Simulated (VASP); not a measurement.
# PtSe2 in VASP: single point with LDA

Aim: the single point of PtSe2 with LDA.

Everything below comes from runs of VASP 6.6.1. Logs are shortened: lines on timing, memory, paths and dates and some standing lists are left out, and cuts for length are marked.

## 1. The cell of the first run

The cell holds a sheet with vacuum, 3 atoms: a = 3.673 Å, b = 3.673 Å, c = 29.040 Å, α = 90.00°, β = 90.00°, γ = 120.00°.

## 2. Single point, LDA

The input, INCAR:

```
PREC = Accurate ; ENCUT = 400
EDIFF = 1E-6 ; ISMEAR = 0
SIGMA = 0.03 ; LREAL = False
LASPH = True ; NELM = 120
ALGO = Normal ; ISIF = 2
LWAVE = False ; LCHARG = False
LDIPOL = True ; IDIPOL = 3
DIPOL = 0.5 0.5 0.286 ; GGA = CA
NBANDS = 18 ; GGA_COMPAT = False
NELMDL = -8
```

The input, KPOINTS:

```
regular mesh
0
Gamma
  12 12 1
```

The input, POSCAR:

```
PtSe2
1.0
    3.6727512292      0.0000000000      0.0000000000
   -1.8363756146      3.1806958662      0.0000000000
    0.0000000000      0.0000000000     29.0400000030
Se Pt
2 1
Direct
    0.3333333333      0.6666666667      0.2417022227
    0.6666666667      0.3333333333      0.3306118268
    0.0000000000      0.0000000000      0.2861570248
```

Potentials or basis: VASP PAW LDA potentials, release 64 (Se, Pt).

On the command line:

```bash
$ cat potpaw_LDA.64/Se/POTCAR potpaw_LDA.64/Pt/POTCAR > POTCAR
$ mpirun -np 1 vasp_std > vasp.out
```

OUTCAR:

```text
PREC = Accurate
   ENCUT = 400
   EDIFF = 1E-6
   ISMEAR = 0
   LREAL = False
   LASPH = True
   NELM = 120
   ISIF = 2
   GGA = CA
   NELMDL = -8

 ion  position               nearest neighbor table
   1  0.333  0.667  0.242-   3 2.48   3 2.48   3 2.48
   2  0.667  0.333  0.331-   3 2.48   3 2.48   3 2.48
   3  0.000  0.000  0.286-   2 2.48   2 2.48   2 2.48   1 2.48   1 2.48   1 2.48

  LATTYP: Found a hexagonal cell.
 ALAT       =     3.6727512292
 C/A-ratio  =     7.9068791189

  Lattice vectors:

 A1 = (   3.6727512292,   0.0000000000,   0.0000000000)
 A2 = (  -1.8363756146,   3.1806958662,   0.0000000000)
 A3 = (   0.0000000000,   0.0000000000,  29.0400000030)

Analysis of symmetry for initial positions (statically):
=====================================================================
 Subroutine PRICEL returns:
 Original cell was already a primitive cell.

 Routine SETGRP: Setting up the symmetry group for a
 hexagonal supercell.

 Subroutine GETGRP returns: Found 12 space group operations
 (whereof  6 operations were pure point group operations)
 out of a pool of 24 trial point group operations.

The static configuration has the point symmetry C_3v.
 The point group associated with its full space group is D_3d.

Analysis of symmetry for dynamics (positions and initial velocities):
=====================================================================
 Subroutine PRICEL returns:
 Original cell was already a primitive cell.

 Routine SETGRP: Setting up the symmetry group for a
 hexagonal supercell.

 Subroutine GETGRP returns: Found 12 space group operations
 (whereof  6 operations were pure point group operations)
 out of a pool of 24 trial point group operations.

The dynamic configuration has the point symmetry C_3v.
 The point group associated with its full space group is D_3d.

 Subroutine INISYM returns: Found 12 space group operations
 (whereof  6 operations are pure point group operations),
 and found     1 'primitive' translations

----------------------------------------------------------------------------------------

                                     Primitive cell

  volume of cell :     339.2425

  direct lattice vectors                    reciprocal lattice vectors
     3.672751229  0.000000000  0.000000000     0.272275452  0.157198305  0.000000000
    -1.836375615  3.180695866  0.000000000     0.000000000  0.314396611  0.000000000
     0.000000000  0.000000000 29.040000003     0.000000000  0.000000000  0.034435262

  length of vectors
     3.672751229  3.672751229 29.040000003     0.314396611  0.314396611  0.034435262

  position of ions in fractional coordinates (direct lattice)
     0.333333333  0.666666667  0.241702223
     0.666666667  0.333333333  0.330611827
     0.000000000  0.000000000  0.286157025

  ion indices of the primitive-cell ions
   primitive index   ion index
                 1           1
                 2           2
                 3           3

----------------------------------------------------------------------------------------

 KPOINTS: regular mesh

Automatic generation of k-mesh.
 Grid dimensions read from file:
 generate k-points for:   12   12    1

 Generating k-lattice:

  Cartesian coordinates                     Fractional coordinates (reciprocal lattice)
     0.022689621  0.013099859  0.000000000     0.083333333 -0.000000000  0.000000000
     0.000000000  0.026199718  0.000000000     0.000000000  0.083333333  0.000000000
     0.000000000  0.000000000  0.034435262     0.000000000  0.000000000  1.000000000

  Length of vectors
     0.026199718  0.026199718  0.034435262

  Shift w.r.t. Gamma in fractional coordinates (k-lattice)
     0.000000000  0.000000000  0.000000000

 Subroutine IBZKPT returns following result:
 ===========================================

 Found     19 irreducible k-points:

 Following reciprocal coordinates:
            Coordinates               Weight
  0.000000  0.000000  0.000000      1.000000
  0.083333 -0.000000  0.000000      6.000000
  0.166667 -0.000000  0.000000      6.000000
  0.250000 -0.000000  0.000000      6.000000
  0.333333  0.000000  0.000000      6.000000
  0.416667 -0.000000  0.000000      6.000000
[... 11 lines left out ...]
  0.333333  0.250000  0.000000     12.000000
  0.333333  0.333333  0.000000      2.000000
   k-points           NKPTS =     19   k-points in BZ     NKDIM =     19   number of bands    NBANDS=     18
   number of dos      NEDOS =    301   number of ions     NIONS =      3
   total plane-waves  NPLWV = 110592
   dimension x,y,z NGX =    24 NGY =   24 NGZ =  192
   dimension x,y,z NGXF=    48 NGYF=   48 NGZF=  384
   ions per type =               2   1
   NGX,Y,Z   is equivalent  to a cutoff of  10.86, 10.86, 10.99 a.u.
   NGXF,Y,Z  is equivalent  to a cutoff of  21.73, 21.73, 21.98 a.u.
 SYSTEM =  unknown system
   PREC   = accura    normal or accurate (medium, high low for compatibility)
   ISTART =      0    job   : 0-new  1-cont  2-samecut
   ICHARG =      2    charge: 1-file 2-atom 10-const
   ISPIN  =      1    spin polarized calculation?
   LNONCOLLINEAR =      F non collinear calculations
   LSORBIT =      F    spin-orbit coupling
   LASPH  =      T    aspherical Exc in radial PAW
   ENCUT  =  400.0 eV  29.40 Ry    5.42 a.u.   5.99  5.99 47.36*2*pi/ulx,y,z
   NELM   =    120;   NELMIN=  2; NELMDL= -8     # of ELM steps
   EDIFF  = 0.1E-05   stopping-criterion for ELM
   LREAL  =      F    real-space projection
   EDIFFG = 0.1E-04   stopping-criterion for IOM
   NSW    =      0    number of steps for IOM
   IBRION =     -1    ionic relax: 0-MD 1-quasi-New 2-CG
   NFREE  =      0    steps in history (QN), initial steepest desc. (CG)
   ISIF   =      2    stress and relaxation
   ISYM   =      2    0-nonsym 1-usesym 2-fastsym
   POTIM  = 0.5000    time-step for ionic-motion
   TEBEG  =    0.0;   TEEND  =   0.0 temperature during run
   PSTRESS=    0.0 pullay stress
   NELECT =      22.0000    total number of electrons
   NUPDOWN=      -1.0000    fix difference up-down
   EMIN   =  10.00;   EMAX   =-10.00  energy-range for DOS
   EFERMI =   0.00;   METHOD = LEGACY
   ISMEAR =     0;   SIGMA  =   0.03  broadening in eV -4-tet -1-fermi 0-gaus
   EFERMI_NEDOS =   21; number of points for ismear=-14 and -15
   IALGO  =     38    algorithm
   IMIX   =      4    mixing-type and parameters
     AMIX     =   0.40;   BMIX     =  1.00
     AMIX_MAG =   1.60;   BMIX_MAG =  1.00
  volume/ion in A,a.u.               =     113.08       763.11
  Fermi-wavevector in a.u.,A,eV,Ry     =   0.657727  1.242924  5.885945  0.432605
  Thomas-Fermi vector in A             =   1.729325
   LORBIT       =      0    0 simple, 1 ext, 2 COOP (PROOUT), +10 PAW based schemes
   GGA     = CA    functional components
   LHFCALC =     F    Hartree Fock is set to
   AEXX    =    0.0000 exact exchange contribution
   IVDW    =     0    specifies the selected vdW correction
   LEPSILON=     F    determine dielectric tensor
   LRPA    =     F    only Hartree local field effects (RPA)
 non-spin polarized calculation
 Gauss-broadening in eV      SIGMA  =   0.03
  energy-cutoff  :      400.00
  volume of cell :      339.24
 maximum number of plane-waves:      6246
 NGX is ok and might be reduce to    24

 dipolmoment           0.000000      0.000000     -0.000002 electrons x Angstroem

 number of electron      21.9999996 magnetization

 dipolmoment           0.000000      0.000000      0.000004 electrons x Angstroem

 Free energy of the ion-electron system (eV)
  ---------------------------------------------------
  ext. energy  EPLUGINS =         0.00000000
  ---------------------------------------------------
  free energy    TOTEN  =       -16.81008459 eV

  energy without entropy =      -16.81008459  energy(sigma->0) =      -16.81008459

 E-fermi :  -3.7015     XC(G=0):  -2.4100

 val. band max:       -3.8712326986   @ k =   0.0833  -0.0000   0.0000
 cond. band min:      -2.4962922613   @ k =   0.2500  -0.0000   0.0000
 fundamental gap:      1.3749404373
 Fermi energy:        -3.7015059869

 k-point     1 :       0.0000    0.0000    0.0000
  band No.  band energies     occupation
      1     -18.2222      2.00000
      2     -16.2358      2.00000
      3      -9.3004      2.00000
      4      -9.3004      2.00000
      5      -9.2159      2.00000
      6      -6.9240      2.00000
[... 10 lines left out ...]
     17       2.0343      0.00000
     18       2.4852      0.00000

 k-point     2 :       0.0833   -0.0000    0.0000
  band No.  band energies     occupation
      1     -18.1417      2.00000
      2     -16.2436      2.00000
      3      -9.3127      2.00000
      4      -9.2521      2.00000
      5      -9.1374      2.00000
      6      -7.0346      2.00000
[... 10 lines left out ...]
     17       2.1559      0.00000
     18       2.6075      0.00000

 k-point     3 :       0.1667   -0.0000    0.0000
  band No.  band energies     occupation
      1     -17.9099      2.00000
      2     -16.2665      2.00000
      3      -9.3226      2.00000
      4      -9.1235      2.00000
      5      -8.9152      2.00000
      6      -7.4292      2.00000
[... 10 lines left out ...]
     17       2.4851      0.00000
     18       2.7929      0.00000

 k-point     4 :       0.2500   -0.0000    0.0000
  band No.  band energies     occupation
      1     -17.5589      2.00000
      2     -16.3015      2.00000
      3      -9.3082      2.00000
      4      -8.9674      2.00000
      5      -8.6608      2.00000
      6      -8.0159      2.00000
[... 270 lines left out ...]
      4      -9.0214      2.00000
      5      -8.5270      2.00000
      6      -7.7612      2.00000
[... 10 lines left out ...]
     17       4.8571      0.00000
     18       4.9116      0.00000

 k-point    18 :       0.3333    0.2500    0.0000
  band No.  band energies     occupation
      1     -16.4854      2.00000
      2     -16.4048      2.00000
      3      -9.6746      2.00000
      4      -9.0460      2.00000
      5      -8.6386      2.00000
      6      -7.5858      2.00000
[... 10 lines left out ...]
     17       4.9052      0.00000
     18       5.2820      0.00000

 k-point    19 :       0.3333    0.3333    0.0000
  band No.  band energies     occupation
      1     -16.4115      2.00000
      2     -16.4115      2.00000
      3      -9.4073      2.00000
      4      -9.0693      2.00000
      5      -9.0693      2.00000
      6      -7.4882      2.00000
[... 10 lines left out ...]
     17       4.8877      0.00000
     18       5.1575      0.00000

------------------------ aborting loop because EDIFF is reached ----------------------------------------

 vacuum level on the upper side and lower side of the slab       (xc-potential included)        -0.007        -0.007

  FORCE on cell =-STRESS in cart. coord.  units (eV):
  Direction    XX          YY          ZZ          XY          YZ          ZX
  --------------------------------------------------------------------------------------
  -------------------------------------------------------------------------------------
  Total        0.1579542      0.1579542      0.1106343      0.0000000      0.0000000     -0.0000000
  in kB        0.7459872      0.7459872      0.5225048      0.0000000      0.0000000     -0.0000000
  external PRESSURE =       0.6714931 kB  Pullay stress =       0.0000000 kB

 VOLUME and BASIS-vectors are now :
 -----------------------------------------------------------------------------
  energy-cutoff  :      400.00
  volume of cell :      339.24
      direct lattice vectors                 reciprocal lattice vectors
     3.672751229  0.000000000  0.000000000     0.272275452  0.157198305  0.000000000
    -1.836375615  3.180695866  0.000000000     0.000000000  0.314396611  0.000000000
     0.000000000  0.000000000 29.040000003     0.000000000  0.000000000  0.034435262

 POSITION                                       TOTAL-FORCE (eV/Angst)
 -----------------------------------------------------------------------------------
     -0.00000      2.12046      7.01903         0.000000     -0.000000     -0.053189
      1.83638      1.06023      9.60097        -0.000000      0.000000      0.053189
      0.00000      0.00000      8.31000         0.000000      0.000000      0.000000
 -----------------------------------------------------------------------------------
    total drift:                                0.000000     -0.000000     -0.000028

  FREE ENERGIE OF THE ION-ELECTRON SYSTEM (eV)
  ---------------------------------------------------
  free  energy   TOTEN  =       -16.8100845940 eV

  energy  without entropy=      -16.8100845940  energy(sigma->0) =      -16.81008459

 vacuum level on the upper side and lower side of the slab         2.037         2.037
```

Run time: 2.9 min. Hardware: 1 thread of Intel Xeon (Emerald Rapids), shared host; peak memory 0.29 GiB.

What came out:

```
Free energy            : -16.8101 eV
Largest force          : 0.053 eV/Å
Band gap on the k mesh : 1.37 eV (least direct gap 1.63 eV)
```

Forces in eV/Å, atoms in the order of the input:
```
Se   0.000  0.000 -0.053
Se   0.000  0.000  0.053
Pt   0.000  0.000  0.000
```

Caveat: spin-orbit coupling is left out, which moves the levels of the heavy elements.
